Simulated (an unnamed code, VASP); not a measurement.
# TaC2 in VASP and in the unnamed code

INCAR

```
  PREC = Accurate
  ENCUT = 600
  EDIFF = 1E-7
  ISMEAR = 0
  SIGMA = 0.1
  LREAL = F
  LASPH = T
  NELM = 120
  ALGO = Normal
  ISIF = 3
  LWAVE = F
  LCHARG = F
  GGA = PE
  IBRION = 2
  NSW = 90
  EDIFFG = -0.04
  GGA_COMPAT = F
  NELMIN = 4
```

Contents of KPOINTS:

```
regular mesh
0
Gamma
  4 4 6
```

Contents of POSCAR:

```
TaC2
1.0
    4.2102113450      0.0000000000      0.0000000000
    0.0000000000      4.2102113450      0.0000000000
    0.0000000000      0.0000000000      2.8356042082
Ta C
1 2
Direct
    0.0000000000      0.0000000000      0.5000000000
    0.0000000000      0.5000000000      0.5000000000
    0.5000000000      0.0000000000      0.5000000000
```

Input for the unnamed code:

```yaml
crystal:
  lattice:
    - [4.210211345, 0.0, 0.0]
    - [0.0, 4.210211345, 0.0]
    - [0.0, 0.0, 2.8356042082]
  atoms:
    - { symbol: Ta, position: [0.0, 0.0, 0.5] }
    - { symbol: C, position: [0.0, 0.5, 0.5] }
    - { symbol: C, position: [0.5, 0.0, 0.5] }
basis:
  ecutwfc: 420
kpoints:
  mp_grid: { grid: [4, 4, 6] }
hamiltonian:
  xc: pbe
scf:
  occupations: { method: gaussian, width: 0.1 }
  lower_state_search: "off"
output:
  forces: true
  stress: true
  eigenvalues: true
relax:
  adjacent_minimum: "off"
  f_tol: 0.04
  max_steps: 70
  cell: { stress_tol: 0.4 }
```

Alike in both runs: task relaxation of cell and atoms; functional PBE; k mesh 4 × 4 × 6; occupations gaussian, width 0.1 eV; no spin polarisation.

|  | VASP | unnamed code |
| --- | --- | --- |
| version | VASP 6.6.1 | unnamed code |
| potentials or method | VASP PAW PBE potentials, release 64 (Ta_pv, C) | scalar-relativistic, plane waves, PAW |
| plane-wave cutoff (eV) | 600 | 420 |
| valence electrons in the cell | 19 | 21 |

The unnamed code gave:

| Property | Result |
| --- | --- |
| gap on the k mesh at the Fermi level, each at its own relaxed structure (eV) | none |
| relaxed volume (Å³/atom) | 16.45 |
| relaxed length of the cell vector where the two differ most in proportion (Å) | 2.767 |

Problem. What did VASP give for the same quantities?

Solution. gap on the k mesh at the Fermi level, each at its own relaxed structure (eV): none; relaxed volume (Å³/atom): 16.44; relaxed length of the cell vector where the two differ most in proportion (Å): 2.759.

A gap of «none» marks a metal or a gap that the smearing closes. VASP's potentials hold 19 valence electrons a cell and the unnamed code's 21, so a difference there can come from the potentials and not from the codes.

The k mesh is coarse, so the values compare programs but aren't converged. Neither program's run includes spin-orbit coupling.

Time and hardware:

|  | VASP | unnamed code |
| --- | --- | --- |
| wall time | not given | 7.5 s |
| run on | 1 core | 1 thread |
| processor | Intel Xeon 8481C | Intel Xeon Platinum 8488C (Sapphire Rapids) |
| launch command | `mpirun -np 1 vasp_std > vasp.out` | `dft run input.yaml --threads 1 --pin off --max-ram 2560MiB --backend cpu --events-out ev --progress --plain --runs-dir out` |

Each run was timed once on a shared host, so it is rough. The unnamed code's time covers its whole relaxation, of 7 steps. The unnamed code was a development build. These times show the scale of the cost.
